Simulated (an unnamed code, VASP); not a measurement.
SnSe: VASP beside the unnamed code

```xyz
2
Lattice="0.0000 3.0100 3.0100 3.0100 0.0000 3.0100 3.0100 3.0100 0.0000" Properties=species:S:1:pos:R:3 pbc="T T T"
Sn    0.0000    0.0000    0.0000
Se    3.0100    3.0100    3.0100
```

Alike in both runs: task single point; functional r2SCAN0; k mesh 4 × 4 × 4; occupations gaussian, width 0.05 eV; no spin polarisation.

|  | VASP | unnamed code |
| --- | --- | --- |
| version | VASP 6.6.1 | unnamed code |
| potentials or method | VASP PAW PBE potentials, release 64 (Sn_d, Se) | scalar-relativistic, plane waves, PAW |
| plane-wave cutoff (eV) | 520 | 500 |
| valence electrons in the cell | 20 | 30 |

```csv
,VASP,unnamed code,unnamed code less VASP
gap on the k mesh at the Fermi level (eV),0.97,0.83,-0.140
least direct gap on the mesh (eV),0.97,0.83,-0.140
pressure (GPa),-2.4,-2.2,+0.22
```

VASP's potentials were made for PBE, not for r2SCAN0. The functional is the same, so the differences come from potentials, cutoffs and numerics. VASP's potentials hold 20 valence electrons a cell and the unnamed code's 30, so a difference there can come from the potentials and not from the codes. The unnamed code's warnings: stress exchange threshold loose, stress scf threshold loose.

The k mesh is coarse, so the values compare programs but aren't converged.

Cost of the runs:

|  | VASP | unnamed code |
| --- | --- | --- |
| wall time | not given | 9.3 s |
| run on | 1 core | 4 threads |
| processor | AMD EPYC 7R43 (Zen 3) | Arm Neoverse V1 |
| launch command | `mpirun -np 1 vasp_std > vasp.out` | `dft run input.yaml --threads 4 --pin off --max-ram 8192MiB --backend cpu --events-out ev --progress --plain --runs-dir out` |

Each run was timed once on a shared host, so it is rough. A time includes anything else that the run computed. The unnamed code was a development build.
